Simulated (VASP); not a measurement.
A run of VASP 6.6.1 is set up as follows.

File INCAR:

```
SYSTEM = Cu3N
PREC = Accurate
ENCUT = 820
EDIFF = 1E-6
ISMEAR = -1
SIGMA = 0.02
LREAL = .FALSE.
LASPH = .TRUE.
NELM = 120
ALGO = Normal
ISIF = 2
LWAVE = .FALSE.
LCHARG = .TRUE.
GGA = PE
LELF = .TRUE.
LVHAR = .TRUE.
NBANDS = 39
GGA_COMPAT = .FALSE.
```

Contents of KPOINTS:

```
regular mesh
0
G
  6 6 6
  0 0 0
```

The input POSCAR:

```
Cu3N
1.0
    3.8288425879      0.0000000000      0.0000000000
    0.0000000000      3.8288425879      0.0000000000
    0.0000000000      0.0000000000      3.8288425879
Cu N
3 1
Direct
    0.5000000000      0.0000000000      0.0000000000
    0.0000000000      0.5000000000      0.0000000000
    0.0000000000      0.0000000000      0.5000000000
    0.0000000000      0.0000000000      0.0000000000
```

Potentials or basis: VASP PAW PBE potentials, release 64 (Cu_sv_GW, N).

Command:

```bash
$ cat potpaw_PBE.64/Cu_sv_GW/POTCAR potpaw_PBE.64/N/POTCAR > POTCAR
$ mpirun -np 1 vasp_std > vasp.out
```

(1) Predict the band gap on the k mesh.

(2) What does it give for the pressure?

Results:

(1) 0.21 eV (least direct gap 0.75 eV).

(2) -0.9 GPa.

Caveat: semilocal functionals underestimate gaps, and a narrow one can read as zero.

Run time: the PBE single point behind this (4 atoms in its input) needed 3.1 min (wall time) on one MPI rank of Intel Xeon Platinum 8259CL (Skylake/Cascade Lake). The host was shared with other jobs.
